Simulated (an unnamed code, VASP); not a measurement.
**Mn: VASP beside the unnamed code**

The input INCAR:

```
  ALGO = Normal
  EDIFF = 1E-6
  EDIFFG = -0.01
  ENCUT = 600
  GGA = CA
  IBRION = 2
  ISIF = 3
  ISMEAR = -1
  LASPH = T
  LCHARG = F
  LREAL = F
  LWAVE = F
  NELM = 80
  NSW = 80
  PREC = Accurate
  SIGMA = 0.1
```

Contents of KPOINTS:

```
k-points
0
Gamma
  13 13 13
```

Contents of POSCAR:

```
Mn
1.0
    2.3324620846      0.0000000000      0.0000000000
    0.0000000000      2.3324620846      0.0000000000
    0.0000000000      0.0000000000      2.3324620846
Mn
1
Direct
    0.0000000000      0.0000000000      0.0000000000
```

Input for the unnamed code:

```yaml
crystal:
  lattice:
    - [2.3324620846, 0.0, 0.0]
    - [0.0, 2.3324620846, 0.0]
    - [0.0, 0.0, 2.3324620846]
  atoms:
    - { symbol: Mn, position: [0.0, 0.0, 0.0] }
hamiltonian:
  xc: lda
  pseudopotentials:
    kind: paw
    paw:
      Mn: "pseudopotentials/Mn.paw"
basis:
  ecutwfc: 420
  fft_grid_basis: typed
kpoints:
  mp_grid: { grid: [13, 13, 13], shift: [0, 0, 0] }
magnetization:
  spin_polarized: false
scf:
  occupations: { method: fermi_dirac, width: 0.1 }
relax:
  max_steps: 60
  f_tol: 0.01
  cell: {}
```

Alike in both runs: task relaxation of cell and atoms; functional LDA; k mesh 13 × 13 × 13; occupations fermi-dirac, width 0.1 eV; no spin polarisation.

|  | VASP | unnamed code |
| --- | --- | --- |
| version | VASP 6.6.1 | unnamed code |
| potentials or method | VASP PAW LDA potentials, release 64 (Mn_pv), cutoff 600 eV | plane waves (420 eV) with PAW, scalar-relativistic |
| valence electrons in the cell | 13 | 15 |

```tsv
	VASP	unnamed code	unnamed code less VASP
relaxed volume (Å³/atom)	11.12	11.09	-0.031
relaxed cell length with the largest relative difference (Å)	2.232	2.230	-0.0021
```

LDA's correlation is that of Perdew and Zunger in VASP and of Perdew and Wang (1992) in the unnamed code. VASP's potentials hold 13 valence electrons a cell and the unnamed code's 15, so a difference there can come from the potentials and not from the codes.

Time and hardware:

|  | VASP | unnamed code |
| --- | --- | --- |
| wall time | not given | 2.2 s |
| run on | 1 core | 2 threads |
| processor | AMD EPYC 9R45 (Zen 5) | Arm Neoverse V2 |
| launch command | `mpirun -np 1 vasp_std > vasp.out` | `dft run input.yaml --threads 2 --pin off --max-ram 5120MiB --backend cpu --events-out ev --progress --plain --runs-dir out` |

Each time is that of a single run on a host shared with other jobs, which can slow it. The unnamed code's time covers its whole relaxation, of 6 steps. The unnamed code was a development build. These times show the scale of the cost.
